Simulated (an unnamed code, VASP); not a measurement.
Two plane-wave programs on SrO

File POSCAR:

```
SrO
1.0
    0.0000000000      2.6572890957      2.6572890957
    2.6572890957      0.0000000000      2.6572890957
    2.6572890957      2.6572890957      0.0000000000
Sr O
1 1
Direct
    0.0000000000      0.0000000000      0.0000000000
    0.5000000000      0.5000000000      0.5000000000
```

Contents of INCAR.step1:

```
ALGO = Normal
EDIFF = 1E-4
ENCUT = 520
GGA = PE
GGA_COMPAT = F
ISMEAR = 0
LASPH = T
LCHARG = F
LNONCOLLINEAR = T
LREAL = F
LSORBIT = T
LWAVE = T
MAGMOM = 0 0 0 0 0 0
NBANDS = 28
NELM = 150
PREC = Accurate
SIGMA = 0.01
```

The input INCAR.step2:

```
ALGO = Normal
EDIFF = 1E-6
ENCUT = 520
GGA_COMPAT = F
ISIF = 2
ISMEAR = 0
ISTART = 1
LASPH = T
LCHARG = F
LMIXTAU = T
LNONCOLLINEAR = T
LORBIT = 11
LORBMOM = T
LREAL = F
LSORBIT = T
LWAVE = F
MAGMOM = 0 0 0 0 0 0
METAGGA = R2SCAN
NBANDS = 28
NELM = 150
PREC = Accurate
SIGMA = 0.01
```

File KPOINTS:

```
k-points
0
Gamma
  8 8 8
```

Input for the unnamed code:

```yaml
crystal:
  lattice:
    - [0.0, 2.6572890957, 2.6572890957]
    - [2.6572890957, 0.0, 2.6572890957]
    - [2.6572890957, 2.6572890957, 0.0]
  atoms:
    - { symbol: Sr, position: [0.0, 0.0, 0.0] }
    - { symbol: O, position: [0.5, 0.5, 0.5] }
kpoints:
  mp_grid: { grid: [8, 8, 8] }
  band_path:
    path:
      - [0.0, 0.0, 0.0]
      - [0.5, 0.0, 0.5]
      - [0.625, 0.25, 0.625]
      - [0.375, 0.375, 0.75]
      - [0.5, 0.5, 0.5]
      - [0.5, 0.25, 0.75]
    npoints: 1
hamiltonian:
  xc: r2scan
scf:
  occupations: { method: fixed }
  n_extra_bands: 8
magnetization:
  noncollinear: true
  spin_orbit: true
output:
  forces: true
  stress: true
  eigenvalues: true
  write_density: true
  write_potential: true
  elf: true
  volumetric_format: npy
```

Change from the starting cell: hydrostatic strain +3.0%.

Alike in both runs: task single point; functional r2SCAN; k mesh 8 × 8 × 8; non-collinear spin, spin-orbit coupling.

|  | VASP | unnamed code |
| --- | --- | --- |
| version | VASP 6.6.1 | unnamed code |
| potentials or method | VASP PAW PBE potentials, release 64 (Sr_sv, O) | plane waves, PAW |
| plane-wave cutoff (eV) | 520 | 500 |
| occupations | gaussian, width 0.01 eV | fixed |
| valence electrons in the cell | 16 | 16 |

The unnamed code gave:

```
pressure (GPa) : -6.8
```

**Question.** Estimate VASP's values.

**Answer.** Pressure (GPa): -6.5.

VASP's potentials were made for PBE, not for r2SCAN.

Time and hardware:

- unnamed code: 8.9 s of wall time on 1 NVIDIA H100 GPU, with 2 threads of an AMD EPYC 7R13 (Zen 3).

Each time is that of a single run on a host shared with other jobs, which can slow it. A run may also have computed things that aren't shown. The unnamed code was a development build.
